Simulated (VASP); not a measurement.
# Ca in VASP: a series of runs, part 2 of 2

VASP 6.6.1.

## (4) Single point, PBEsol (strain -0.025 along x and y, -0.050 along z)

File INCAR:

```
PREC     = Accurate       # precision mode
ENCUT    = 500            # plane-wave cutoff, eV
EDIFF    = 1E-6           # SCF threshold, eV
ISMEAR   = 0              # smearing method
SIGMA    = 0.15           # smearing width, eV
LREAL    = F              # projectors in reciprocal space
LASPH    = T              # aspherical terms in the spheres
NELM     = 120            # most SCF steps
ALGO     = Normal         # electronic algorithm
ISIF     = 2              # what is computed and relaxed
LWAVE    = F              # write WAVECAR
LCHARG   = F              # write CHGCAR
GGA      = PS             # functional
NBANDS   = 11             # bands
GGA_COMPAT= F
```

File KPOINTS:

```
regular mesh
0
Gamma
  16 16 16
```

File POSCAR:

```
Ca
1.0
   -2.1840000000      2.1840000000      2.1280000000
    2.1840000000     -2.1840000000      2.1280000000
    2.1840000000      2.1840000000     -2.1280000000
Ca
1
Direct
    0.0000000000      0.0000000000      0.0000000000
```

Potentials or basis: VASP PAW PBE potentials, release 64 (Ca_sv).

Launch:

```console
$ cat potpaw_PBE.64/Ca_sv/POTCAR > POTCAR
$ mpirun -np 1 vasp_std > vasp.out
```

OUTCAR:

```text
PREC = Accurate
   ENCUT = 500
   EDIFF = 1E-6
   ISMEAR = 0
   LREAL = F
   LASPH = T
   NELM = 120
   ISIF = 2
   GGA = PS

 ion  position               nearest neighbor table
   1  0.000  0.000  0.000-

  LATTYP: Found a body centered tetragonal cell.
 ALAT       =     4.3680000000
 C/A-ratio  =     0.9743589744

  Lattice vectors:

 A1 = (  -2.1840000000,   2.1840000000,   2.1280000000)
 A2 = (   2.1840000000,  -2.1840000000,   2.1280000000)
 A3 = (   2.1840000000,   2.1840000000,  -2.1280000000)

Analysis of symmetry for initial positions (statically):
=====================================================================
 Subroutine PRICEL returns:
 Original cell was already a primitive cell.

 Routine SETGRP: Setting up the symmetry group for a
 body centered tetragonal supercell.

 Subroutine GETGRP returns: Found 16 space group operations
 (whereof 16 operations were pure point group operations)
 out of a pool of 16 trial point group operations.

The static configuration has the point symmetry D_4h.

Analysis of symmetry for dynamics (positions and initial velocities):
=====================================================================
 Subroutine PRICEL returns:
[... 159 lines left out ...]
 fundamental gap:      0.0053959165
 Fermi energy:         2.0989134373

 k-point     1 :       0.0000    0.0000    0.0000
  band No.  band energies     occupation
      1     -39.6960      2.00000
      2     -20.6844      2.00000
      3     -20.6795      2.00000
      4     -20.6795      2.00000
      5      -2.0542      2.00000
      6       4.3499      0.00000
      7       4.4751      0.00000
      8       4.4751      0.00000
      9       5.4595      0.00000
     10       5.6198      0.00000
     11      12.4085      0.00000
[... 309 lines left out ...]
 k-point    24 :      -0.0625    0.0625    0.0000
  band No.  band energies     occupation
      1     -39.6953      2.00000
      2     -20.6864      2.00000
      3     -20.6859      2.00000
      4     -20.6795      2.00000
      5      -1.9822      2.00000
      6       4.3256      0.00000
      7       4.4315      0.00000
      8       4.5309      0.00000
      9       5.4011      0.00000
     10       5.6174      0.00000
     11      12.3404      0.00000

 [... further k-points ...]
[... 5 lines left out ...]
  --------------------------------------------------------------------------------------
  -------------------------------------------------------------------------------------
  Total       -0.0140827     -0.0140827     -0.0212987      0.0000000      0.0000000      0.0000000
  in kB       -0.5557242     -0.5557242     -0.8404792      0.0000000      0.0000000      0.0000000
  external PRESSURE =      -0.6506425 kB  Pullay stress =       0.0000000 kB

 VOLUME and BASIS-vectors are now :
 -----------------------------------------------------------------------------
  energy-cutoff  :      500.00
  volume of cell :       40.60
      direct lattice vectors                 reciprocal lattice vectors
    -2.184000000  2.184000000  2.128000000     0.000000000  0.228937729  0.234962406
     2.184000000 -2.184000000  2.128000000     0.228937729  0.000000000  0.234962406
     2.184000000  2.184000000 -2.128000000     0.228937729  0.228937729  0.000000000

 POSITION                                       TOTAL-FORCE (eV/Angst)
 -----------------------------------------------------------------------------------
      0.00000      0.00000      0.00000         0.000000      0.000000      0.000000
 -----------------------------------------------------------------------------------
    total drift:                               -0.000000     -0.000000     -0.000000

  FREE ENERGIE OF THE ION-ELECTRON SYSTEM (eV)
  ---------------------------------------------------
  free  energy   TOTEN  =        -2.1264843118 eV

  energy  without entropy=       -2.1088992174  energy(sigma->0) =       -2.11769176
```

Wall time 1.9 min (1 thread of Intel Xeon 8481C, shared host); peak memory 0.27 GiB.

Results:

```
Free energy            : -2.1265 eV
Pressure               : -0.1 GPa
Band gap on the k mesh : zero (bands 5 and 6 overlap by 0.40 eV)
```

Levels at points of the mesh, in eV from the Fermi level:
| k point | band 2 | band 3 | band 4 | band 5 | band 6 | band 7 | band 8 | band 9 |
| --- | --- | --- | --- | --- | --- | --- | --- | --- |
| (0.00, 0.00, 0.00) | -22.78 | -22.78 | -22.78 | -4.15 | 2.25 | 2.38 | 2.38 | 3.36 |
| (0.50, 0.00, 0.00) | -22.95 | -22.83 | -22.78 | -0.93 | 0.04 | 1.28 | 3.38 | 3.77 |
| (0.50, 0.50, 0.00) | -22.94 | -22.84 | -22.78 | -0.98 | -0.05 | 1.43 | 3.25 | 3.69 |
| (0.50, 0.50, 0.50) | -22.90 | -22.90 | -22.90 | -0.03 | 0.02 | 3.92 | 3.92 | 4.29 |

Caveat: the cell differs from its parent crystal (strain -0.025 along x and y, -0.050 along z); the PAW data sets were made with another functional, which shifts forces and pressure a little.

## (5) Overview

| cell | gap on the mesh (eV) | pressure (GPa) |
| --- | --- | --- |
| a = 3.977 Å, angles 109.5°, 1 atom | none | -2.4 |
| a = 3.815 Å, angles 110.2, 110.2, 108.1°, 1 atom | none | -0.9 |
| a = 3.751 Å, angles 108.8, 108.8, 110.9°, 1 atom | none | -0.1 |

Alike in all rows: task single point; level PBEsol; potentials or basis VASP PAW PBE potentials, release 64 (Ca_sv); no spin polarisation; k mesh 16 × 16 × 16; cutoff (eV) 500; smearing gaussian 0.15 eV.

Caveats: the PAW data sets were made with another functional, which shifts forces and pressure a little.

Absolute energies hang on the potentials; compare differences alone.
